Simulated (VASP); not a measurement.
NiO2:

```
Ni O
1.0
     2.79878    0.00000    0.00000
    -1.39939    2.42382    0.00000
     0.00000    0.00000    4.61827
Ni O
1 2
Direct
  0.00000 0.00000 0.50000
  0.66667 0.33333 0.70604
  0.33333 0.66667 0.29396
```

| Quantity | Value |
| --- | --- |
| Program | VASP 6.6.1 |
| Task | relaxation of cell and atoms |
| Functional | PBEsol |
| Potentials or basis | VASP PAW PBE potentials, release 64 (Ni_sv_GW, O) |
| Cutoff | 700 eV |
| k mesh | 12 × 12 × 6 |
| Occupations | gaussian, width 0.02 eV |
| Spin | no spin polarisation |

At the start: pressure -4.6 GPa; volume 10.44 Å³/atom.

Problem. Where does the relaxation end?

Solution. Over 20 steps the energy falls by 4.2 meV/atom and the volume is 10.18 Å³/atom (-2.5 %); space group P-3m1 (No. 164, to 0.1 Å) before and after.

The path:
```
step  energy change (eV)  largest force (eV/Å)  pressure (GPa)  volume (Å³)
   1              0.0000                0.4369           -4.61        31.33
   2              0.0144                0.5994            7.92        29.99
   3             -0.0120                0.0405            0.09        30.78
   4             -0.0120                0.0318            0.21        30.77
   5             -0.0123                0.0039            0.05        30.80
   6             -0.0124                0.0092            0.02        30.81
   7             -0.0124                0.0109            0.01        30.81
   8             -0.0124                0.0010           -0.10        30.82
   9             -0.0124                0.0004           -0.11        30.82
  10             -0.0124                0.0001           -0.13        30.81
  11             -0.0124                0.0008           -0.11        30.79
  12             -0.0125                0.0001           -0.08        30.75
  13             -0.0125                0.0008            0.04        30.67
  14             -0.0125                0.0027            0.25        30.51
  15             -0.0125                0.0021            0.12        30.61
  16             -0.0125                0.0016            0.05        30.60
  17             -0.0125                0.0121           -0.09        30.57
  18             -0.0125                0.0103           -0.09        30.55
  19             -0.0125                0.0080           -0.07        30.53
  20             -0.0125                0.0013            0.04        30.53
```

Final structure:
```
Ni O
1.0
     2.78736    0.00000    0.00000
    -1.39368    2.41392    0.00000
     0.00000    0.00000    4.53750
Ni O
1 2
Direct
  0.00000 0.00000 0.50000
  0.66667 0.33333 0.70561
  0.33333 0.66667 0.29439
```

Caveat: the PAW data sets were made with another functional, which shifts forces and pressure a little; the run has no spin polarisation.

Cost: the PBEsol cell relaxation behind this (3 atoms in its input) took 8.1 min of wall time on one MPI rank of Intel Xeon 6975P-C (Granite Rapids). Command: `mpirun -np 1 vasp_std > vasp.out`. The host was shared with other jobs, which can slow a run.
